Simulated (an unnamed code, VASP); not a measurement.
# Two plane-wave programs on GdSc2F3

```xyz
6
Lattice="4.1799 0.0000 0.0000 -2.0900 3.6199 0.0000 0.0000 0.0000 7.9776" Properties=species:S:1:pos:R:3 pbc="T T T"
Gd    0.0000    0.0000    0.0000
Sc    0.0000    2.4133    3.9888
Sc    2.0900    1.2066    3.9888
F     0.0000    2.4133    0.0000
F     2.0900    1.2066    0.0000
F     0.0000    0.0000    3.9888
```

Alike in both runs: task single point; functional PBE; k mesh 6 × 6 × 2; occupations gaussian, width 0.1 eV; collinear spin.

```csv
,VASP,unnamed code
version,VASP 6.6.1,unnamed code
potentials or method,"VASP PAW PBE potentials, release 64 (Gd, Sc_sv, F)","scalar-relativistic, plane waves, PAW"
plane-wave cutoff (eV),520,420
valence electrons in the cell,61,61
```

The unnamed code gave:

- gap on the k mesh at the Fermi level (eV): none
- pressure (GPa): 4.0
- traceless stress, the component that is largest in VASP (GPa): -5.67
- net moment per atom (μB): 0.51
- size of the moment on the site where the two differ most (μB): 1.05

Task: Which values does VASP return?

Result: gap on the k mesh at the Fermi level (eV): none; pressure (GPa): 4.2; traceless stress, the component that is largest in VASP (GPa): -5.98; net moment per atom (μB): 1.82; size of the moment on the site where the two differ most (μB): 1.51.

The net moments are unlike, so the other rows may belong to different states. Site moments also hang on the region over which each program counts them. A gap of «none» marks a metal or a gap that the smearing closes.

The k mesh is coarse, so the values compare programs but aren't converged. Neither program's run includes spin-orbit coupling.

How long it took:

|  | VASP | unnamed code |
| --- | --- | --- |
| wall time | not given | 23 s |
| run on | 1 core | 1 thread |
| processor | Intel Xeon 6975P-C (Granite Rapids) | Intel Xeon Platinum 8259CL (Skylake/Cascade Lake) |
| launch command | `mpirun -np 1 vasp_std > vasp.out` | `dft run input.yaml --threads 1 --pin off --max-ram 2560MiB --backend cpu --events-out ev --progress --plain --runs-dir out` |

Each run was timed once on a host shared with other jobs, which can slow it. A run may also have computed things that aren't shown. The unnamed code was a development build.
